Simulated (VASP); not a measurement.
# SnO2 (Pa-3) in VASP: notebook, part 3 of 3

VASP 6.6.1. The steps go on from the part before.

## Step 6: Relaxation of cell and atoms, PBEsol+D3(BJ)

INCAR reads:

```
  PREC = Accurate
  ENCUT = 600
  EDIFF = 1E-6
  ISMEAR = -1
  SIGMA = 0.05
  LREAL = F
  LASPH = T
  NELM = 80
  ALGO = Normal
  ISIF = 3
  LWAVE = F
  LCHARG = F
  GGA = PS
  IVDW = 12
  IBRION = 2
  NSW = 60
  EDIFFG = -0.01
```

KPOINTS reads:

```
regular mesh
0
Gamma
  5 5 5
```

POSCAR reads:

```
SnO2
1.0
    5.1752560000      0.0000000000      0.0000000000
    0.0000000000      5.1752560000      0.0000000000
    0.0000000000      0.0000000000      5.1752560000
Sn O
4 8
Direct
    0.0000000000      0.0000000000      0.0000000000
    0.5000000000      0.0000000000      0.5000000000
    0.5000000000      0.5000000000      0.0000000000
    0.0000000000      0.5000000000      0.5000000000
    0.6610980000      0.8389020000      0.1610980000
    0.8389020000      0.1610980000      0.6610980000
    0.1610980000      0.6610980000      0.8389020000
    0.3389020000      0.3389020000      0.3389020000
    0.6610980000      0.6610980000      0.6610980000
    0.8389020000      0.3389020000      0.1610980000
    0.1610980000      0.8389020000      0.3389020000
    0.3389020000      0.1610980000      0.8389020000
```

Potentials or basis: VASP PAW PBE potentials, release 64 (Sn_d, O).

Started as:

```sh
$ cat potpaw_PBE.64/Sn_d/POTCAR potpaw_PBE.64/O/POTCAR > POTCAR
$ mpirun -np 1 vasp_std > vasp.out
```

OUTCAR:

```text
PREC = Accurate
   ENCUT = 600
   EDIFF = 1E-6
   ISMEAR = -1
   LREAL = F
   LASPH = T
   NELM = 80
   ISIF = 3
   GGA = PS
   IVDW = 12
   IBRION = 2
   NSW = 60
   EDIFFG = -0.01
 IVDW          = 12

 ion  position               nearest neighbor table
   1  0.000  0.000  0.000-   5 2.11   6 2.11   7 2.11  10 2.11  11 2.11  12 2.11   2 3.66   3 3.66
                             4 3.66   2 3.66   4 3.66   3 3.66   4 3.66   4 3.66   2 3.66   3 3.66
   2  0.500  0.000  0.500-   5 2.11   6 2.11   8 2.11   9 2.11  11 2.11  12 2.11   1 3.66   3 3.66
                             4 3.66   1 3.66   3 3.66   3 3.66   4 3.66   3 3.66   1 3.66   4 3.66
   3  0.500  0.500  0.000-   5 2.11   7 2.11   8 2.11   9 2.11  10 2.11  12 2.11   1 3.66   2 3.66
                             4 3.66   2 3.66   4 3.66   1 3.66   2 3.66   2 3.66   1 3.66   4 3.66
   4  0.000  0.500  0.500-   6 2.11   7 2.11   8 2.11   9 2.11  10 2.11  11 2.11   1 3.66   2 3.66
                             3 3.66   1 3.66   3 3.66   1 3.66   2 3.66   1 3.66   2 3.66   3 3.66
   5  0.661  0.839  0.161-   1 2.11   2 2.11   3 2.11
   6  0.839  0.161  0.661-   1 2.11   2 2.11   4 2.11
   7  0.161  0.661  0.839-   1 2.11   3 2.11   4 2.11
[... 199 lines left out ...]

------------------------ aborting loop because EDIFF is reached ----------------------------------------

 Edisp (eV)   -2.38109

 E8    (eV) :    -1.4990
[... 391 lines left out ...]
--------------------------------------- Ionic step        9  -------------------------------------------

 number of electron     104.0000025 magnetization

 Free energy of the ion-electron system (eV)
  ---------------------------------------------------
  ext. energy  EPLUGINS =         0.00000000
  ---------------------------------------------------
  free energy    TOTEN  =       -78.38402222 eV

  energy without entropy =      -78.38401564  energy(sigma->0) =      -78.38401893

 E-fermi :   7.6200     XC(G=0): -12.1670

 val. band max:        7.0365510355   @ k =  -0.2000   0.4000   0.0000
 cond. band min:       8.0155766536   @ k =   0.0000   0.0000   0.0000
 fundamental gap:      0.9790256180
 Fermi energy:         7.6200013220

 k-point     1 :       0.0000    0.0000    0.0000
  band No.  band energies     occupation
      1     -13.7379      2.00000
      2     -13.7379      2.00000
      3     -13.7379      2.00000
      4     -12.8947      2.00000
      5     -12.8947      2.00000
      6     -12.8947      2.00000
[... 747 lines left out ...]
  FREE ENERGIE OF THE ION-ELECTRON SYSTEM (eV)
  ---------------------------------------------------
  free  energy   TOTEN  =       -80.8891871778 eV

  energy  without entropy=      -80.8891805965  energy(sigma->0) =      -80.88918389

 reached required accuracy - stopping structural energy minimisation
```

CONTCAR:

```text
SnO2
   1.00000000000000
     5.0909130635921072   -0.0000000000000000   -0.0000000000000000
    -0.0000000000000000    5.0909130635921072    0.0000000000000000
     0.0000000000000000   -0.0000000000000000    5.0909130635921072
  Sn              O
     4     8
Direct
     1.0000000000000000    1.0000000000000000    1.0000000000000000
     0.5000000000000000    1.0000000000000000    0.5000000000000000
     0.5000000000000000    0.5000000000000000    1.0000000000000000
     1.0000000000000000    0.5000000000000000    0.5000000000000000
     0.6601540839708659    0.8398459160291341    0.1601540839708658
     0.8398459160291341    0.1601540839708658    0.6601540839708659
     0.1601540839708658    0.6601540839708659    0.8398459160291341
     0.3398459160291342    0.3398459160291342    0.3398459160291342
     0.6601540839708659    0.6601540839708659    0.6601540839708659
     0.8398459160291341    0.3398459160291342    0.1601540839708658
     0.1601540839708658    0.8398459160291341    0.3398459160291342
     0.3398459160291342    0.1601540839708658    0.8398459160291341

  0.00000000E+00  0.00000000E+00  0.00000000E+00
  0.00000000E+00  0.00000000E+00  0.00000000E+00
  0.00000000E+00  0.00000000E+00  0.00000000E+00
  0.00000000E+00  0.00000000E+00  0.00000000E+00
  0.00000000E+00  0.00000000E+00  0.00000000E+00
  0.00000000E+00  0.00000000E+00  0.00000000E+00
  0.00000000E+00  0.00000000E+00  0.00000000E+00
  0.00000000E+00  0.00000000E+00  0.00000000E+00
  0.00000000E+00  0.00000000E+00  0.00000000E+00
  0.00000000E+00  0.00000000E+00  0.00000000E+00
  0.00000000E+00  0.00000000E+00  0.00000000E+00
  0.00000000E+00  0.00000000E+00  0.00000000E+00
```

Wall time 5.7 min (1 thread of Intel Xeon 6975P-C (Granite Rapids), shared host); peak memory 0.32 GiB.

What came out:

```
Free energy                           : -80.8892 eV
Relaxed volume                        : 11.00 Å³/atom
Relaxed cell                          : a = 5.091 Å, b = 5.091 Å, c = 5.091 Å, α = 90.00°, β = 90.00°, γ = 90.00°
Space group after relaxing (to 0.1 Å) : Pa-3 (No. 205)
Energy gained by relaxing             : 17.3 meV/atom
Ionic steps                           : 9
Pressure after relaxing               : 0.1 GPa
Band gap on the k mesh                : 0.98 eV (least direct gap 1.06 eV)
Dispersion energy per atom            : -0.209 eV
```

Step by step:
```csv
step,energy change (eV),largest force (eV/Å),pressure (GPa),volume (Å³)
1,0.0000,0.0230,-9.58,138.61
2,0.0667,0.0914,13.49,125.21
3,-0.2067,0.0256,-0.10,132.11
4,-0.2067,0.0267,0.10,131.98
5,-0.2069,0.0220,-0.12,132.10
6,-0.2070,0.0195,-0.23,132.17
7,-0.2071,0.0173,-0.19,132.14
8,-0.2074,0.0110,-0.12,132.08
9,-0.2076,0.0008,0.07,131.94
```

Final structure:
```
Sn O
1.0
     5.09091    0.00000    0.00000
     0.00000    5.09091    0.00000
     0.00000    0.00000    5.09091
Sn O
4 8
Direct
  0.00000 0.00000 0.00000
  0.50000 0.00000 0.50000
  0.50000 0.50000 0.00000
  0.00000 0.50000 0.50000
  0.66015 0.83985 0.16015
  0.83985 0.16015 0.66015
  0.16015 0.66015 0.83985
  0.33985 0.33985 0.33985
  0.66015 0.66015 0.66015
  0.83985 0.33985 0.16015
  0.16015 0.83985 0.33985
  0.33985 0.16015 0.83985
```

Caveat: the PAW data sets were made with another functional, which shifts forces and pressure a little; spin-orbit coupling is left out, which moves the levels of the heavy elements; an odd mesh through Γ misses points on the zone boundary, where band edges can lie.

## Step 7: Summary

```tsv
task	level	potentials or basis	cell	k mesh	cutoff (eV)	smearing	gap on the mesh (eV)	pressure (GPa)	relaxed volume (Å³/atom)	largest force (eV/Å)
single point	LDA	VASP PAW LDA potentials, release 64 (Sn_d, O)	a = 5.175 Å, 12 atoms, atomic positions A	6 × 6 × 6	520	gaussian 0.01 eV	0.50	-11.7	-	0.04
single point	r2SCAN	VASP PAW PBE potentials, release 64 (Sn_d, O)	a = 5.175 Å, 12 atoms, atomic positions A	6 × 6 × 6	520	gaussian 0.01 eV	1.14	-8.1	-	0.01
relaxation of cell and atoms	PBE+D3(BJ)	VASP PAW PBE potentials, release 64 (Sn_d, O)	relaxed from a = 5.175 Å, 12 atoms, atomic positions A	4 × 4 × 4	600	fermi-dirac 0.05 eV	0.74	0.0	11.34	-
single point	PBEsol+D3(BJ)	VASP PAW PBE potentials, release 64 (Sn_d, O)	a = 5.088 Å, 12 atoms, atomic positions B	5 × 5 × 5	520	fermi-dirac 0.05 eV	1.00	0.7	-	-
relaxation of cell and atoms	PBEsol+D3(BJ)	VASP PAW PBE potentials, release 64 (Sn_d, O)	relaxed from a = 5.175 Å, 12 atoms, atomic positions A	5 × 5 × 5	600	fermi-dirac 0.05 eV	0.98	0.1	11.00	-
```

Alike in all rows: no spin polarisation.

Caveats: spin-orbit coupling is left out, which moves the levels of the heavy elements; the PAW data sets were made with another functional, which shifts forces and pressure a little (at least some runs); the cell stands under tension (at least some runs); semilocal functionals underestimate gaps, and a narrow one can read as zero (at least some runs); an odd mesh through Γ misses points on the zone boundary, where band edges can lie (at least some runs).

Total energies depend on the potentials used, so only differences within one code and one set of settings carry meaning.
